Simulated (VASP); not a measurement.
**NdAgO4: relaxation of cell and atoms with PBE**

Crystal: NdAgO4.

```
Nd Ag O
1.0
     0.00000    3.36861    3.36861
     3.36861    0.00000    3.36861
     3.36861    3.36861    0.00000
Nd Ag O
1 1 4
Direct
  0.75000 0.75000 0.75000
  0.00000 0.00000 0.00000
  0.37480 0.37480 0.87559
  0.87559 0.37480 0.37480
  0.37480 0.37480 0.37480
  0.37480 0.87559 0.37480
```

The cell was built from a structure type or drawn by symmetry, and may not be a known phase.

- Program: VASP 6.6.1
- Task: relaxation of cell and atoms
- Functional: PBE
- Potentials or basis: VASP PAW PBE potentials, release 64 (Nd_3, Ag, O), 4f in core
- Cutoff: 600 eV
- k mesh: 4 × 4 × 4
- Occupations: gaussian, width 0.1 eV
- Spin: no spin polarisation
- Dipole correction: no
- Mended: yes
- Further INCAR settings: ALGO = Normal; EDIFF = 1e-07; IBRION = 2; EDIFFG = -0.04; NSW = 90; ISIF = 3

```
Relaxed volume                        : 11.90 Å³/atom
Relaxed cell                          : a = 4.656 Å, b = 4.656 Å, c = 4.656 Å, α = 60.00°, β = 60.00°, γ = 60.00°
Space group after relaxing (to 0.1 Å) : F-43m (No. 216)
Energy gained by relaxing             : 23.1 meV/atom
Ionic steps                           : 5
Pressure after relaxing               : -0.1 GPa
Largest force after relaxing          : 0.026 eV/Å
Band gap on the k mesh                : zero (bands 23 and 24 overlap by 0.23 eV)
```

Forces on the atoms (eV/Å):
```
Nd   0.000  0.000  0.000
Ag   0.000  0.000  0.000
O   -0.015 -0.015  0.015
O    0.015 -0.015 -0.015
O    0.015  0.015  0.015
O   -0.015  0.015 -0.015
```

Step by step:
| step | energy change (eV) | largest force (eV/Å) | pressure (GPa) | volume (Å³) |
| --- | --- | --- | --- | --- |
| 1 | 0.0000 | 0.2751 | -7.55 | 76.45 |
| 2 | -0.1284 | 0.0349 | 2.48 | 70.00 |
| 3 | -0.1376 | 0.0924 | 0.14 | 71.23 |
| 4 | -0.1376 | 0.0969 | -0.05 | 71.33 |
| 5 | -0.1386 | 0.0261 | -0.12 | 71.39 |

Final structure:
```yaml
crystal:
  lattice:
    - [0.00000, 3.29261, 3.29261]
    - [3.29261, 0.00000, 3.29261]
    - [3.29261, 3.29261, 0.00000]
  atoms:
    - { symbol: Nd, position: [0.75000, 0.75000, 0.75000] }
    - { symbol: Ag, position: [0.00000, 0.00000, 0.00000] }
    - { symbol: O, position: [0.37607, 0.37607, 0.87179] }
    - { symbol: O, position: [0.87179, 0.37607, 0.37607] }
    - { symbol: O, position: [0.37607, 0.37607, 0.37607] }
    - { symbol: O, position: [0.37607, 0.87179, 0.37607] }
```

Levels at points of the mesh, in eV from the Fermi level:
```
           k point  band 21  band 22  band 23  band 24  band 25  band 26
(0.00, 0.00, 0.00)    -0.13    -0.13     0.31     0.69     0.69     0.69
(0.50, 0.00, 0.00)    -1.55    -1.55    -0.09     0.61     0.61     1.17
(0.50, 0.50, 0.00)    -1.87    -1.87    -1.21     0.47     0.47     2.30
```

Wall time 58 s on 1 thread of Intel(R) Xeon(R) 6975P-C (Granite Rapids) (shared host), peak memory 0.26 GiB.

Caveat: the k points lie up to 0.41 Å⁻¹ apart in the final cell; spin-orbit coupling is left out, which moves the levels of the heavy elements; the 4f electrons are frozen in the core, so they carry no moment and show no levels; the run has no spin polarisation. Spin polarisation is off, so any magnetic state and its effect on volume and gap are missing.
